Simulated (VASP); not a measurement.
Zr4ScO, 6 atoms in the cell. It takes space group F-43m (No. 216, cubic). Conventional cell: a = 8.986 Å, b = 8.986 Å, c = 8.986 Å, α = 90.00°, β = 90.00°, γ = 90.00°. Zr (site symmetry 3m) has 1 O at 2.08 Å within 2.8 Å. Within 4.9 Å of Sc (site symmetry -43m) lie 12 Zr at 3.70 Å and 6 O at 4.49 Å. Within 2.8 Å of O (site symmetry -43m) lie 4 Zr at 2.08 Å. The cell was generated, and may not be a known phase.

```yaml
Program: VASP 6.6.1
Task: single point
Functional: PBE
Potentials_or_basis: VASP PAW PBE potentials, release 64 (Zr_sv, Sc_sv, O)
Cutoff: 600 eV
k_mesh: 4 × 4 × 4
Occupations: gaussian, width 0.1 eV
Spin: collinear spin
Starting_moments: "[1.0, 1.0, 1.0, 1.0, 1.0, 0.0] μB"
Dipole_correction: no
Further_INCAR_settings: ALGO = Normal; EDIFF = 1e-06; NBANDS = 46
```

Potentials or basis: VASP PAW PBE potentials, release 64 (Zr_sv, Sc_sv, O).

Run with:

```console
$ cat potpaw_PBE.64/Zr_sv/POTCAR potpaw_PBE.64/Sc_sv/POTCAR potpaw_PBE.64/O/POTCAR > POTCAR
$ mpirun -np 1 vasp_std > vasp.out
```

Hardware: 1 thread of Intel(R) Xeon(R) Platinum 8259CL CPU @ 2.50GHz (Skylake/Cascade Lake), on a shared host.

Estimate the wall time of this run.

Wall time 7.2 min on 1 thread of Intel(R) Xeon(R) Platinum 8259CL CPU @ 2.50GHz (Skylake/Cascade Lake), with other jobs on the host, peak memory 0.57 GiB. Counts: scf iterations 20, k points 8.
